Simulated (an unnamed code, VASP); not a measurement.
**SnTe in VASP and in the unnamed code**

INCAR

```
SYSTEM = SnTe
  PREC = Accurate
  ENCUT = 500
  EDIFF = 1E-6
  ISMEAR = 0
  SIGMA = 0.03
  LREAL = .FALSE.
  LASPH = .TRUE.
  NELM = 120
  ALGO = Normal
  ISIF = 2
  LWAVE = .FALSE.
  LCHARG = .TRUE.
  GGA = PS
  LELF = .TRUE.
  LVHAR = .TRUE.
  NBANDS = 17
  GGA_COMPAT = .FALSE.
```

File KPOINTS:

```
regular mesh
0
G
  10 10 10
  0 0 0
```

The input POSCAR:

```
SnTe
1.0
    0.0000000000      3.0775875000      3.2354125000
    3.0775875000      0.0000000000      3.2354125000
    3.0775875000      3.0775875000      0.0000000000
Sn Te
1 1
Direct
    0.0000000000      0.0000000000      0.0000000000
    0.5000000000      0.5000000000      0.5000000000
```

Input for the unnamed code:

```yaml
crystal:
  lattice:
    - [0.0, 3.0775875, 3.2354125]
    - [3.0775875, 0.0, 3.2354125]
    - [3.0775875, 3.0775875, 0.0]
  atoms:
    - { symbol: Sn, position: [0.0, 0.0, 0.0] }
    - { symbol: Te, position: [0.5, 0.5, 0.5] }
basis:
  ecutwfc: 420
kpoints:
  mp_grid: { grid: [10, 10, 10] }
hamiltonian:
  xc: pbesol
scf:
  occupations: { method: gaussian, width: 0.03 }
output:
  forces: true
  stress: true
  eigenvalues: true
```

Change from the starting cell: strain -0.025 along x and y, +0.025 along z, atoms carried along.

Alike in both runs: task single point; functional PBEsol; k mesh 10 × 10 × 10; occupations gaussian, width 0.03 eV; no spin polarisation.

|  | VASP | unnamed code |
| --- | --- | --- |
| version | VASP 6.6.1 | unnamed code |
| potentials or method | VASP PAW PBE potentials, release 64 (Sn_d, Te) | scalar-relativistic, plane waves, PAW |
| plane-wave cutoff (eV) | 500 | 420 |
| valence electrons in the cell | 20 | 30 |

|  | VASP | unnamed code | unnamed code less VASP |
| --- | --- | --- | --- |
| gap on the k mesh at the Fermi level (eV) | 0.18 | 0.18 | +0.006 |
| least direct gap on the mesh (eV) | 0.36 | 0.35 | -0.003 |
| pressure (GPa) | 1.0 | 1.0 | +0.01 |
| traceless stress, the component that is largest in VASP (GPa) | -4.31 | -4.30 | +0.017 |

VASP's potentials were made for PBE, not for PBEsol. The functional is the same, so the differences come from potentials, cutoffs and numerics. VASP's potentials hold 20 valence electrons a cell and the unnamed code's 30, so a difference there can come from the potentials and not from the codes.

Neither program's run includes spin-orbit coupling.

Cost of the runs:

- unnamed code: 5.7 s of wall time on 1 thread of an Arm Neoverse V2, started by `dft run input.yaml --threads 1 --pin off --max-ram 2560MiB --backend cpu --events-out ev --progress --plain --runs-dir out`.

Each run was timed once on a host shared with other jobs, which can slow it. A time includes anything else that the run computed. The unnamed code was a development build.
